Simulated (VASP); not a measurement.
# AlN (P6_3mc) in VASP: notebook

The runs below take AlN through single point, with LDA.

Program: VASP 6.6.1. These are calculated values, not measurements. Logs are shortened: lines on timing, memory, paths and dates and some standing lists are left out, and cuts for length are marked.

## 1. The cell of the first run

Symmetry: P6_3mc, No. 186, hexagonal system. The conventional cell has a = 3.089 Å, b = 3.089 Å, c = 4.943 Å, α = 90.00°, β = 90.00°, γ = 120.00°. Within 2.5 Å of Al (site symmetry 3m) lie 4 N at 1.88 to 1.89 Å. Within 2.5 Å of N (site symmetry 3m) lie 4 Al at 1.88 to 1.89 Å.

## 2. Single point, LDA

Contents of INCAR:

```
SYSTEM = AlN
ALGO = Normal
EDIFF = 1E-6
ENCUT = 600
GGA = CA
GGA_COMPAT = .FALSE.
ISIF = 2
ISMEAR = 0
LASPH = .TRUE.
LCHARG = .FALSE.
LREAL = .FALSE.
LWAVE = .FALSE.
NBANDS = 16
NELM = 120
PREC = Accurate
SIGMA = 0.02
```

Contents of KPOINTS:

```
k-points
0
G
  15 15 8
  0 0 0
```

Contents of POSCAR:

```
AlN
1.0
    3.0887463079      0.0000000000      0.0000000000
   -1.5443731540      2.6749327684      0.0000000000
    0.0000000000      0.0000000000      4.9430975686
Al N
2 2
Direct
    0.3333333333      0.6666666667     -0.0009952640
    0.6666666667      0.3333333333      0.4990047360
    0.3333333333      0.6666666667      0.3809952640
    0.6666666667      0.3333333333      0.8809952640
```

Potentials or basis: VASP PAW LDA potentials, release 64 (Al, N).

Run with:

```sh
$ cat potpaw_LDA.64/Al/POTCAR potpaw_LDA.64/N/POTCAR > POTCAR
$ mpirun -np 1 vasp_std > vasp.out
```

OUTCAR:

```text
SYSTEM = AlN
   EDIFF = 1E-6
   ENCUT = 600
   GGA = CA
   ISIF = 2
   ISMEAR = 0
   LASPH = .TRUE.
   LREAL = .FALSE.
   NELM = 120
   PREC = Accurate

 ion  position               nearest neighbor table
   1  0.333  0.667  0.999-   4 1.88   4 1.88   4 1.88   3 1.89   2 3.05   2 3.05   2 3.05   2 3.05
                             2 3.05   2 3.05
   2  0.667  0.333  0.499-   3 1.88   3 1.88   3 1.88   4 1.89   1 3.05   1 3.05   1 3.05   1 3.05
                             1 3.05   1 3.05
   3  0.333  0.667  0.381-   2 1.88   2 1.88   2 1.88   1 1.89
   4  0.667  0.333  0.881-   1 1.88   1 1.88   1 1.88   2 1.89

  LATTYP: Found a hexagonal cell.
 ALAT       =     3.0887463079
 C/A-ratio  =     1.6003572569

  Lattice vectors:

 A1 = (   3.0887463079,   0.0000000000,   0.0000000000)
 A2 = (  -1.5443731540,   2.6749327684,   0.0000000000)
 A3 = (   0.0000000000,   0.0000000000,   4.9430975686)

Analysis of symmetry for initial positions (statically):
=====================================================================
 Subroutine PRICEL returns:
 Original cell was already a primitive cell.

 Routine SETGRP: Setting up the symmetry group for a
 hexagonal supercell.

 Subroutine GETGRP returns: Found 12 space group operations
 (whereof  6 operations were pure point group operations)
 out of a pool of 24 trial point group operations.

The static configuration has the point symmetry C_3v.
 The point group associated with its full space group is C_6v.

Analysis of symmetry for dynamics (positions and initial velocities):
=====================================================================
 Subroutine PRICEL returns:
 Original cell was already a primitive cell.

 Routine SETGRP: Setting up the symmetry group for a
 hexagonal supercell.

 Subroutine GETGRP returns: Found 12 space group operations
 (whereof  6 operations were pure point group operations)
 out of a pool of 24 trial point group operations.

The dynamic configuration has the point symmetry C_3v.
 The point group associated with its full space group is C_6v.

 Subroutine INISYM returns: Found 12 space group operations
 (whereof  6 operations are pure point group operations),
 and found     1 'primitive' translations

----------------------------------------------------------------------------------------

                                     Primitive cell

  volume of cell :      40.8408

  direct lattice vectors                    reciprocal lattice vectors
     3.088746308  0.000000000  0.000000000     0.323755952  0.186920586  0.000000000
    -1.544373154  2.674932768  0.000000000     0.000000000  0.373841172  0.000000000
     0.000000000  0.000000000  4.943097569     0.000000000  0.000000000  0.202302299

  length of vectors
     3.088746308  3.088746308  4.943097569     0.373841172  0.373841172  0.202302299

  position of ions in fractional coordinates (direct lattice)
     0.333333333  0.666666667  0.999004736
     0.666666667  0.333333333  0.499004736
     0.333333333  0.666666667  0.380995264
     0.666666667  0.333333333  0.880995264

  ion indices of the primitive-cell ions
   primitive index   ion index
                 1           1
                 2           2
                 3           3
                 4           4

----------------------------------------------------------------------------------------

 KPOINTS: k-points

Automatic generation of k-mesh.
 Grid dimensions read from file:
 generate k-points for:   15   15    8

 Generating k-lattice:

  Cartesian coordinates                     Fractional coordinates (reciprocal lattice)
     0.021583730  0.012461372  0.000000000     0.066666667  0.000000000  0.000000000
     0.000000000  0.024922745  0.000000000     0.000000000  0.066666667  0.000000000
     0.000000000  0.000000000  0.025287787     0.000000000  0.000000000  0.125000000

  Length of vectors
     0.024922745  0.024922745  0.025287787

  Shift w.r.t. Gamma in fractional coordinates (k-lattice)
     0.000000000  0.000000000  0.000000000

 Subroutine IBZKPT returns following result:
 ===========================================

 Found    135 irreducible k-points:

 Following reciprocal coordinates:
            Coordinates               Weight
  0.000000  0.000000  0.000000      1.000000
  0.066667 -0.000000  0.000000      6.000000
  0.133333 -0.000000  0.000000      6.000000
  0.200000  0.000000  0.000000      6.000000
  0.266667 -0.000000  0.000000      6.000000
  0.333333 -0.000000  0.000000      6.000000
[... 16 lines left out ...]
  0.333333  0.200000  0.000000     12.000000
  0.400000  0.200000  0.000000      6.000000
 [... further k-points ...]
   k-points           NKPTS =    135   k-points in BZ     NKDIM =    135   number of bands    NBANDS=     16
   number of dos      NEDOS =    301   number of ions     NIONS =      4
   total plane-waves  NPLWV =  31360
   dimension x,y,z NGX =    28 NGY =   28 NGZ =   40
   dimension x,y,z NGXF=    56 NGYF=   56 NGZF=   80
   ions per type =               2   2
   NGX,Y,Z   is equivalent  to a cutoff of  15.07, 15.07, 13.45 a.u.
   NGXF,Y,Z  is equivalent  to a cutoff of  30.14, 30.14, 26.91 a.u.
 SYSTEM =  AlN
   PREC   = accura    normal or accurate (medium, high low for compatibility)
   ISTART =      0    job   : 0-new  1-cont  2-samecut
   ICHARG =      2    charge: 1-file 2-atom 10-const
   ISPIN  =      1    spin polarized calculation?
   LNONCOLLINEAR =      F non collinear calculations
   LSORBIT =      F    spin-orbit coupling
   LASPH  =      T    aspherical Exc in radial PAW
   ENCUT  =  600.0 eV  44.10 Ry    6.64 a.u.   6.17  6.17  9.87*2*pi/ulx,y,z
   NELM   =    120;   NELMIN=  2; NELMDL= -5     # of ELM steps
   EDIFF  = 0.1E-05   stopping-criterion for ELM
   LREAL  =      F    real-space projection
   EDIFFG = 0.1E-04   stopping-criterion for IOM
   NSW    =      0    number of steps for IOM
   IBRION =     -1    ionic relax: 0-MD 1-quasi-New 2-CG
   NFREE  =      0    steps in history (QN), initial steepest desc. (CG)
   ISIF   =      2    stress and relaxation
   ISYM   =      2    0-nonsym 1-usesym 2-fastsym
   POTIM  = 0.5000    time-step for ionic-motion
   TEBEG  =    0.0;   TEEND  =   0.0 temperature during run
   PSTRESS=    0.0 pullay stress
   NELECT =      16.0000    total number of electrons
   NUPDOWN=      -1.0000    fix difference up-down
   EMIN   =  10.00;   EMAX   =-10.00  energy-range for DOS
   EFERMI =   0.00;   METHOD = LEGACY
   ISMEAR =     0;   SIGMA  =   0.02  broadening in eV -4-tet -1-fermi 0-gaus
   EFERMI_NEDOS =   21; number of points for ismear=-14 and -15
   IALGO  =     38    algorithm
   IMIX   =      4    mixing-type and parameters
     AMIX     =   0.40;   BMIX     =  1.00
     AMIX_MAG =   1.60;   BMIX_MAG =  1.00
  volume/ion in A,a.u.               =      10.21        68.90
  Fermi-wavevector in a.u.,A,eV,Ry     =   1.197889  2.263683 19.523531  1.434939
  Thomas-Fermi vector in A             =   2.333793
   LORBIT       =      0    0 simple, 1 ext, 2 COOP (PROOUT), +10 PAW based schemes
   GGA     = CA    functional components
   LHFCALC =     F    Hartree Fock is set to
   AEXX    =    0.0000 exact exchange contribution
   IVDW    =     0    specifies the selected vdW correction
   LEPSILON=     F    determine dielectric tensor
   LRPA    =     F    only Hartree local field effects (RPA)
 non-spin polarized calculation
 Gauss-broadening in eV      SIGMA  =   0.02
  energy-cutoff  :      600.00
  volume of cell :       40.84
 maximum number of plane-waves:      1387
 NGX is ok and might be reduce to    28

 number of electron      15.9999999 magnetization

 Free energy of the ion-electron system (eV)
  ---------------------------------------------------
  ext. energy  EPLUGINS =         0.00000000
  ---------------------------------------------------
  free energy    TOTEN  =       -32.84226407 eV

  energy without entropy =      -32.84226407  energy(sigma->0) =      -32.84226407

 E-fermi :   6.2847     XC(G=0): -11.3434

 val. band max:        6.1152730107   @ k =   0.0000   0.0000   0.0000
 cond. band min:      10.5386659390   @ k =   0.0000   0.0000   0.0000
 fundamental gap:      4.4233929283
 Fermi energy:         6.2846950776

 k-point     1 :       0.0000    0.0000    0.0000
  band No.  band energies     occupation
      1      -9.0589      2.00000
      2      -6.7647      2.00000
      3      -0.0394      2.00000
      4       5.2246      2.00000
      5       5.2246      2.00000
      6       5.8863      2.00000
[... 8 lines left out ...]
     15      19.2383      0.00000
     16      19.2383      0.00000

 k-point     2 :       0.0667   -0.0000    0.0000
  band No.  band energies     occupation
      1      -8.9993      2.00000
      2      -6.7301      2.00000
      3       0.0296      2.00000
      4       4.9495      2.00000
      5       5.1450      2.00000
      6       5.6162      2.00000
[... 8 lines left out ...]
     15      19.3009      0.00000
     16      19.3016      0.00000

 k-point     3 :       0.1333   -0.0000    0.0000
  band No.  band energies     occupation
      1      -8.8236      2.00000
      2      -6.6321      2.00000
      3       0.2345      2.00000
      4       4.2310      2.00000
      5       4.9445      2.00000
      6       4.9818      2.00000
[... 8 lines left out ...]
     15      18.8432      0.00000
     16      19.1165      0.00000

 k-point     4 :       0.2000    0.0000    0.0000
  band No.  band energies     occupation
      1      -8.5416      2.00000
      2      -6.4882      2.00000
      3       0.5682      2.00000
      4       3.2972      2.00000
      5       4.2117      2.00000
      6       4.6902      2.00000
[... 8 lines left out ...]
     15      18.3607      0.00000
     16      18.7974      0.00000
[... 324 lines left out ...]
 k-point    22 :       0.2667    0.2000    0.0000
  band No.  band energies     occupation
      1      -7.2532      2.00000
      2      -6.1243      2.00000
      3       1.4537      2.00000
      4       2.0535      2.00000
      5       2.2231      2.00000
      6       3.4379      2.00000
[... 8 lines left out ...]
     15      18.4004      0.00000
     16      20.8390      0.00000

 k-point    23 :       0.3333    0.2000    0.0000
  band No.  band energies     occupation
      1      -6.8957      2.00000
      2      -6.1624      2.00000
      3       1.0313      2.00000
      4       2.0786      2.00000
      5       2.7554      2.00000
      6       2.9801      2.00000
[... 8 lines left out ...]
     15      18.7197      0.00000
     16      20.7723      0.00000

 k-point    24 :       0.4000    0.2000    0.0000
  band No.  band energies     occupation
      1      -6.7201      2.00000
      2      -6.2211      2.00000
      3       0.8809      2.00000
      4       2.1475      2.00000
      5       2.7507      2.00000
      6       3.0557      2.00000
[... 8 lines left out ...]
     15      19.0527      0.00000
     16      20.7311      0.00000

 [... further k-points ...]
[... 5 lines left out ...]
  --------------------------------------------------------------------------------------
  -------------------------------------------------------------------------------------
  Total        0.1362890      0.1362890      0.1334063     -0.0000000      0.0000000      0.0000000
  in kB        5.3465923      5.3465923      5.2335062     -0.0000000      0.0000000      0.0000000
  external PRESSURE =       5.3088969 kB  Pullay stress =       0.0000000 kB

 VOLUME and BASIS-vectors are now :
 -----------------------------------------------------------------------------
  energy-cutoff  :      600.00
  volume of cell :       40.84
      direct lattice vectors                 reciprocal lattice vectors
     3.088746308  0.000000000  0.000000000     0.323755952  0.186920586  0.000000000
    -1.544373154  2.674932768  0.000000000     0.000000000  0.373841172  0.000000000
     0.000000000  0.000000000  4.943097569     0.000000000  0.000000000  0.202302299

 POSITION                                       TOTAL-FORCE (eV/Angst)
 -----------------------------------------------------------------------------------
     -0.00000      1.78329      4.93818        -0.000000      0.000000     -0.000509
      1.54437      0.89164      2.46663        -0.000000      0.000000     -0.000509
     -0.00000      1.78329      1.88330         0.000000     -0.000000      0.000509
      1.54437      0.89164      4.35485        -0.000000      0.000000      0.000509
 -----------------------------------------------------------------------------------
    total drift:                               -0.000000      0.000000     -0.000699

  FREE ENERGIE OF THE ION-ELECTRON SYSTEM (eV)
  ---------------------------------------------------
  free  energy   TOTEN  =       -32.8422640740 eV

  energy  without entropy=      -32.8422640740  energy(sigma->0) =      -32.84226407
```

Wall time 90 s (1 thread of Intel Xeon 8481C, shared host); peak memory 0.22 GiB.

What came out:

```yaml
Free_energy: -32.8423 eV
Pressure: 0.5 GPa
Band_gap_on_the_k_mesh: 4.42 eV
```

Levels at points of the mesh, in eV from the valence-band top:
| k point | band 6 | band 7 | band 8 | band 9 | band 10 | band 11 |
| --- | --- | --- | --- | --- | --- | --- |
| (0.00, 0.00, 0.00) | -0.23 | -0.23 | 0.00 | 4.42 | 6.73 | 10.66 |
| (0.00, 0.00, 0.50) | -0.57 | -0.57 | -0.57 | 6.61 | 6.61 | 10.32 |

[end of part 1 of 2]
